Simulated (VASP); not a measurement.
# CaTaO6 (Pm-3) in VASP: single point with PBE

Aim: the single point of CaTaO6 with PBE.

All numbers are computed with VASP 6.6.1; they aren't measurements. Logs are shortened: lines on timing, memory, paths and dates and some standing lists are left out, and cuts for length are marked.

### Step 1. The cell of the first run

It takes space group Pm-3 (No. 200, cubic). The conventional cell has a = 4.203 Å, b = 4.203 Å, c = 4.203 Å, α = 90.00°, β = 90.00°, γ = 90.00°. Ca (site symmetry m-3) has 12 O at 2.46 Å within 3.2 Å. Ta (site symmetry m-3) has 12 O at 2.26 Å within 3.0 Å. O (site symmetry mm2) has 1 O at 1.66 Å and 2 Ta at 2.26 Å within 2.3 Å.

The cell was generated, and may not be a known phase.

### Step 2. Single point, PBE

The input, INCAR:

```
SYSTEM = CaTaO6
  PREC = Accurate
  ENCUT = 600
  EDIFF = 1E-6
  ISMEAR = 0
  SIGMA = 0.2
  LREAL = .FALSE.
  LASPH = .TRUE.
  NELM = 120
  ALGO = Normal
  ISIF = 2
  LWAVE = .FALSE.
  LCHARG = .TRUE.
  GGA = PE
  LELF = .TRUE.
  LVHAR = .TRUE.
  NBANDS = 38
  GGA_COMPAT = .FALSE.
```

The input, KPOINTS:

```
Automatic mesh
0
G
  4 4 4
  0 0 0
```

The input, POSCAR:

```
CaTaO6
1.0
    4.2029836961      0.0000000000      0.0000000000
    0.0000000000      4.2029836961      0.0000000000
    0.0000000000      0.0000000000      4.2029836961
Ca Ta O
1 1 6
Direct
    0.5000000000      0.5000000000      0.5000000000
    0.0000000000      0.0000000000      0.0000000000
    0.1969475599      0.0000000000      0.5000000000
    0.8030524401      0.0000000000      0.5000000000
    0.5000000000      0.1969475599      0.0000000000
    0.5000000000      0.8030524401      0.0000000000
    0.0000000000      0.5000000000      0.1969475599
    0.0000000000      0.5000000000      0.8030524401
```

Potentials or basis: VASP PAW PBE potentials, release 64 (Ca_sv, Ta_pv, O).

The run is started by

```console
> cat potpaw_PBE.64/Ca_sv/POTCAR potpaw_PBE.64/Ta_pv/POTCAR potpaw_PBE.64/O/POTCAR > POTCAR
> mpirun -np 1 vasp_std > vasp.out
```

OUTCAR:

```text
SYSTEM = CaTaO6
   PREC = Accurate
   ENCUT = 600
   EDIFF = 1E-6
   ISMEAR = 0
   LREAL = .FALSE.
   LASPH = .TRUE.
   NELM = 120
   ISIF = 2
   GGA = PE

 ion  position               nearest neighbor table
   1  0.500  0.500  0.500-   3 2.46   4 2.46   5 2.46   6 2.46   7 2.46   8 2.46   5 2.46   6 2.46
                             3 2.46   4 2.46   7 2.46   8 2.46
   2  0.000  0.000  0.000-   3 2.26   4 2.26   5 2.26   6 2.26   7 2.26   8 2.26   3 2.26   4 2.26
                             7 2.26   8 2.26   5 2.26   6 2.26
   3  0.197  0.000  0.500-   4 1.66   2 2.26   2 2.26   1 2.46   1 2.46
   4  0.803  0.000  0.500-   3 1.66   2 2.26   2 2.26   1 2.46   1 2.46
   5  0.500  0.197  0.000-   6 1.66   2 2.26   2 2.26   1 2.46   1 2.46
   6  0.500  0.803  0.000-   5 1.66   2 2.26   2 2.26   1 2.46   1 2.46
   7  0.000  0.500  0.197-   8 1.66   2 2.26   2 2.26   1 2.46   1 2.46
   8  0.000  0.500  0.803-   7 1.66   2 2.26   2 2.26   1 2.46   1 2.46

  LATTYP: Found a simple cubic cell.
 ALAT       =     4.2029836961

  Lattice vectors:

 A1 = (   4.2029836961,   0.0000000000,   0.0000000000)
 A2 = (   0.0000000000,   4.2029836961,   0.0000000000)
 A3 = (   0.0000000000,   0.0000000000,   4.2029836961)

Analysis of symmetry for initial positions (statically):
=====================================================================
 Subroutine PRICEL returns:
 Original cell was already a primitive cell.

 Routine SETGRP: Setting up the symmetry group for a
 simple cubic supercell.

 Subroutine GETGRP returns: Found 24 space group operations
 (whereof 24 operations were pure point group operations)
 out of a pool of 48 trial point group operations.

The static configuration has the point symmetry T_h .

Analysis of symmetry for dynamics (positions and initial velocities):
=====================================================================
 Subroutine PRICEL returns:
 Original cell was already a primitive cell.

 Routine SETGRP: Setting up the symmetry group for a
 simple cubic supercell.

 Subroutine GETGRP returns: Found 24 space group operations
 (whereof 24 operations were pure point group operations)
 out of a pool of 48 trial point group operations.

The dynamic configuration has the point symmetry T_h .

 Subroutine INISYM returns: Found 24 space group operations
 (whereof 24 operations are pure point group operations),
 and found     1 'primitive' translations

----------------------------------------------------------------------------------------

                                     Primitive cell

  volume of cell :      74.2460

  direct lattice vectors                    reciprocal lattice vectors
     4.202983696  0.000000000  0.000000000     0.237926214  0.000000000  0.000000000
     0.000000000  4.202983696  0.000000000     0.000000000  0.237926214  0.000000000
     0.000000000  0.000000000  4.202983696     0.000000000  0.000000000  0.237926214

  length of vectors
     4.202983696  4.202983696  4.202983696     0.237926214  0.237926214  0.237926214

  position of ions in fractional coordinates (direct lattice)
     0.500000000  0.500000000  0.500000000
     0.000000000  0.000000000  0.000000000
     0.196947560  0.000000000  0.500000000
     0.803052440  0.000000000  0.500000000
     0.500000000  0.196947560  0.000000000
     0.500000000  0.803052440  0.000000000
     0.000000000  0.500000000  0.196947560
     0.000000000  0.500000000  0.803052440

  ion indices of the primitive-cell ions
   primitive index   ion index
                 1           1
                 2           2
                 3           3
                 4           4
                 5           5
                 6           6
                 7           7
                 8           8

----------------------------------------------------------------------------------------

 KPOINTS: Automatic mesh

Automatic generation of k-mesh.
 Grid dimensions read from file:
 generate k-points for:    4    4    4

 Generating k-lattice:

  Cartesian coordinates                     Fractional coordinates (reciprocal lattice)
     0.059481554  0.000000000  0.000000000     0.250000000  0.000000000  0.000000000
     0.000000000  0.059481554  0.000000000     0.000000000  0.250000000  0.000000000
     0.000000000  0.000000000  0.059481554     0.000000000  0.000000000  0.250000000

  Length of vectors
     0.059481554  0.059481554  0.059481554

  Shift w.r.t. Gamma in fractional coordinates (k-lattice)
     0.000000000  0.000000000  0.000000000

 Subroutine IBZKPT returns following result:
 ===========================================

 Found     11 irreducible k-points:

 Following reciprocal coordinates:
            Coordinates               Weight
  0.000000  0.000000  0.000000      1.000000
  0.250000  0.000000  0.000000      6.000000
  0.500000  0.000000  0.000000      3.000000
  0.250000  0.250000  0.000000     12.000000
  0.500000  0.250000  0.000000      6.000000
 -0.250000  0.500000  0.000000      6.000000
  0.500000  0.500000  0.000000      3.000000
  0.250000  0.250000  0.250000      8.000000
  0.500000  0.250000  0.250000     12.000000
  0.500000  0.500000  0.250000      6.000000
  0.500000  0.500000  0.500000      1.000000
   k-points           NKPTS =     11   k-points in BZ     NKDIM =     11   number of bands    NBANDS=     38
   number of dos      NEDOS =    301   number of ions     NIONS =      8
   total plane-waves  NPLWV =  46656
   dimension x,y,z NGX =    36 NGY =   36 NGZ =   36
   dimension x,y,z NGXF=    72 NGYF=   72 NGZF=   72
   ions per type =               1   1   6
   NGX,Y,Z   is equivalent  to a cutoff of  14.24, 14.24, 14.24 a.u.
   NGXF,Y,Z  is equivalent  to a cutoff of  28.48, 28.48, 28.48 a.u.
 SYSTEM =  CaTaO6
   PREC   = accura    normal or accurate (medium, high low for compatibility)
   ISTART =      0    job   : 0-new  1-cont  2-samecut
   ICHARG =      2    charge: 1-file 2-atom 10-const
   ISPIN  =      1    spin polarized calculation?
   LNONCOLLINEAR =      F non collinear calculations
   LSORBIT =      F    spin-orbit coupling
   LASPH  =      T    aspherical Exc in radial PAW
   ENCUT  =  600.0 eV  44.10 Ry    6.64 a.u.   8.39  8.39  8.39*2*pi/ulx,y,z
   NELM   =    120;   NELMIN=  2; NELMDL= -5     # of ELM steps
   EDIFF  = 0.1E-05   stopping-criterion for ELM
   LREAL  =      F    real-space projection
   EDIFFG = 0.1E-04   stopping-criterion for IOM
   NSW    =      0    number of steps for IOM
   IBRION =     -1    ionic relax: 0-MD 1-quasi-New 2-CG
   NFREE  =      0    steps in history (QN), initial steepest desc. (CG)
   ISIF   =      2    stress and relaxation
   ISYM   =      2    0-nonsym 1-usesym 2-fastsym
   POTIM  = 0.5000    time-step for ionic-motion
   TEBEG  =    0.0;   TEEND  =   0.0 temperature during run
   PSTRESS=    0.0 pullay stress
   NELECT =      57.0000    total number of electrons
   NUPDOWN=      -1.0000    fix difference up-down
   EMIN   =  10.00;   EMAX   =-10.00  energy-range for DOS
   EFERMI =   0.00;   METHOD = LEGACY
   ISMEAR =     0;   SIGMA  =   0.20  broadening in eV -4-tet -1-fermi 0-gaus
   EFERMI_NEDOS =   21; number of points for ismear=-14 and -15
   IALGO  =     38    algorithm
   IMIX   =      4    mixing-type and parameters
     AMIX     =   0.40;   BMIX     =  1.00
     AMIX_MAG =   1.60;   BMIX_MAG =  1.00
  volume/ion in A,a.u.               =       9.28        62.63
  Fermi-wavevector in a.u.,A,eV,Ry     =   1.499025  2.832746 30.573306  2.247075
  Thomas-Fermi vector in A             =   2.610708
   LORBIT       =      0    0 simple, 1 ext, 2 COOP (PROOUT), +10 PAW based schemes
   GGA     = PE    functional components
   LHFCALC =     F    Hartree Fock is set to
   AEXX    =    0.0000 exact exchange contribution
   IVDW    =     0    specifies the selected vdW correction
   LEPSILON=     F    determine dielectric tensor
   LRPA    =     F    only Hartree local field effects (RPA)
 non-spin polarized calculation
 Gauss-broadening in eV      SIGMA  =   0.20
  energy-cutoff  :      600.00
  volume of cell :       74.25
 maximum number of plane-waves:      2517
 NGX is ok and might be reduce to    36

 number of electron      57.0000024 magnetization

 Free energy of the ion-electron system (eV)
  ---------------------------------------------------
  ext. energy  EPLUGINS =         0.00000000
  ---------------------------------------------------
  free energy    TOTEN  =       -54.48966183 eV

  energy without entropy =      -54.44024897  energy(sigma->0) =      -54.46495540

 E-fermi :   5.8319     XC(G=0): -12.2658

 val. band max:        5.7001550412   @ k =  -0.2500   0.5000   0.0000
 cond. band min:       5.8590938100   @ k =   0.5000   0.2500   0.2500
 fundamental gap:      0.1589387688
 Fermi energy:         5.8319271737

 k-point     1 :       0.0000    0.0000    0.0000
  band No.  band energies     occupation
      1     -32.8842      2.00000
      2     -31.3140      2.00000
      3     -31.3140      2.00000
      4     -31.3140      2.00000
      5     -16.6559      2.00000
      6     -15.1710      2.00000
[... 30 lines left out ...]
     37      11.7800      0.00000
     38      13.2614      0.00000

 k-point     2 :       0.2500    0.0000    0.0000
  band No.  band energies     occupation
      1     -32.8822      2.00000
      2     -31.3378      2.00000
      3     -31.3133      2.00000
      4     -31.3124      2.00000
      5     -16.5522      2.00000
      6     -15.3128      2.00000
[... 30 lines left out ...]
     37      13.0139      0.00000
     38      13.1729      0.00000
[... 326 lines left out ...]
     37      12.8768      0.00000
     38      12.9102      0.00000

 k-point    11 :       0.5000    0.5000    0.5000
  band No.  band energies     occupation
      1     -32.8695      2.00000
      2     -31.3579      2.00000
      3     -31.3579      2.00000
      4     -31.3579      2.00000
      5     -15.0375      2.00000
      6     -15.0375      2.00000
[... 30 lines left out ...]
     37      12.8860      0.00000
     38      12.8860      0.00000

------------------------ aborting loop because EDIFF is reached ----------------------------------------

  FORCE on cell =-STRESS in cart. coord.  units (eV):
  Direction    XX          YY          ZZ          XY          YZ          ZX
  --------------------------------------------------------------------------------------
  -------------------------------------------------------------------------------------
  Total        0.2277690      0.2277690      0.2277690      0.0000000      0.0000000      0.0000000
  in kB        4.9150963      4.9150963      4.9150963      0.0000000      0.0000000      0.0000000
  external PRESSURE =       4.9150963 kB  Pullay stress =       0.0000000 kB

 VOLUME and BASIS-vectors are now :
 -----------------------------------------------------------------------------
  energy-cutoff  :      600.00
  volume of cell :       74.25
      direct lattice vectors                 reciprocal lattice vectors
     4.202983696  0.000000000  0.000000000     0.237926214  0.000000000  0.000000000
     0.000000000  4.202983696  0.000000000     0.000000000  0.237926214  0.000000000
     0.000000000  0.000000000  4.202983696     0.000000000  0.000000000  0.237926214

 POSITION                                       TOTAL-FORCE (eV/Angst)
 -----------------------------------------------------------------------------------
      2.10149      2.10149      2.10149         0.000000     -0.000000      0.000000
      0.00000      0.00000      0.00000         0.000000     -0.000000      0.000000
      0.82777      0.00000      2.10149         0.043718     -0.000000     -0.000000
      3.37522      0.00000      2.10149        -0.043718     -0.000000      0.000000
      2.10149      0.82777      0.00000        -0.000000      0.043718     -0.000000
      2.10149      3.37522      0.00000         0.000000     -0.043718      0.000000
      0.00000      2.10149      0.82777        -0.000000     -0.000000      0.043718
      0.00000      2.10149      3.37522         0.000000     -0.000000     -0.043718
 -----------------------------------------------------------------------------------
    total drift:                                0.000000      0.000000     -0.000000

  FREE ENERGIE OF THE ION-ELECTRON SYSTEM (eV)
  ---------------------------------------------------
  free  energy   TOTEN  =       -54.4896618282 eV

  energy  without entropy=      -54.4402489728  energy(sigma->0) =      -54.46495540
```

Run time: 90 s. Hardware: 1 thread of Intel Xeon 8481C, shared host; peak memory 0.22 GiB.

What came out:

```
Free energy            : -54.4897 eV
Pressure               : 0.5 GPa
Largest force          : 0.044 eV/Å
Band gap on the k mesh : zero (an odd number of electrons rules out a gap without spin polarisation)
```

Forces in eV/Å, atoms in the order of the input:
```
Ca   0.000  0.000  0.000
Ta   0.000  0.000  0.000
O    0.044  0.000  0.000
O   -0.044  0.000  0.000
O    0.000  0.044  0.000
O    0.000 -0.044  0.000
O    0.000  0.000  0.044
O    0.000  0.000 -0.044
```

Caveat: the k points lie up to 0.37 Å⁻¹ apart, too coarse for converged energies and pressures of a metal; spin-orbit coupling is left out, which moves the levels of the heavy elements; an odd number of electrons without spin polarisation forces a metal; a magnetic or distorted state may lie lower.

The gap in the log of VASP goes by the Fermi energy; the results here count the filled bands.